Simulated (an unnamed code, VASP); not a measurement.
# Two plane-wave programs on BaTiO3

```
CELL_PARAMETERS angstrom
4.53388 -2.93796 -2.84449
-4.17915 -2.17324 2.57872
-4.67624 2.67138 -2.77803
ATOMIC_POSITIONS crystal
Ba 0.99294 0.49864 0.49912
Ba 0.99812 0.99664 0.00014
Ti 0.49527 0.25090 0.73929
Ti 0.49333 0.75158 0.24081
O 0.51082 0.50216 0.01063
O 0.51041 0.00231 0.50870
O 0.49548 0.49574 0.49913
O 0.49557 0.99266 0.99920
O 0.01119 0.00687 0.50887
O 0.00442 0.50250 0.00167
```

Alike in both runs: functional PBEsol; k mesh 7 × 7 × 6; occupations fermi-dirac, width 0.05 eV; no spin polarisation; Hubbard terms Ti d U = 1.0 eV.

|  | VASP | unnamed code |
| --- | --- | --- |
| version | VASP 6.6.1 | unnamed code |
| potentials or method | VASP PAW PBE potentials, release 64 (Ba_sv, Ti_sv, O) | unnamed-code PAW |
| plane-wave cutoff (eV) | 520 | 420 |
| valence electrons in the cell | 80 | 80 |
| task | single point | band structure |

|  | VASP | unnamed code | unnamed code less VASP |
| --- | --- | --- | --- |
| gap on the k mesh at the Fermi level (eV) | 0.99 | 1.08 | +0.091 |
| least direct gap on the mesh (eV) | 0.99 | 1.08 | +0.091 |
| pressure (GPa) | 11.3 | 8.5 | -2.81 |
| traceless stress, the component that is largest in VASP (GPa) | 22.89 | 21.56 | -1.329 |
| rms of the force components (eV/Å) | 0.398 | 0.344 | -0.0545 |

VASP's potentials were made for PBE, not for PBEsol. The programs project onto different local orbitals, so the same U acts differently, and such runs can settle in different states. Atom by atom the forces differ by 0.062 eV/Å (rms over components).

Spin-orbit coupling is off throughout.

Time and hardware:

|  | VASP | unnamed code |
| --- | --- | --- |
| wall time | not given | 37 s |
| run on | 4 cores (one MPI rank each) | 4 threads |
| processor | Intel Xeon 6975P-C (Granite Rapids) | Intel Xeon 6975P-C (Granite Rapids) |
| launch command | `mpirun -np 4 vasp_std > vasp.out` | `dft run input.yaml --threads 4 --pin off --max-ram 11264MiB --backend cpu --events-out ev --progress --plain --runs-dir out` |

Each run was timed once on a shared host, so it is rough. A run may also have computed things that aren't shown. The unnamed code was a development build.
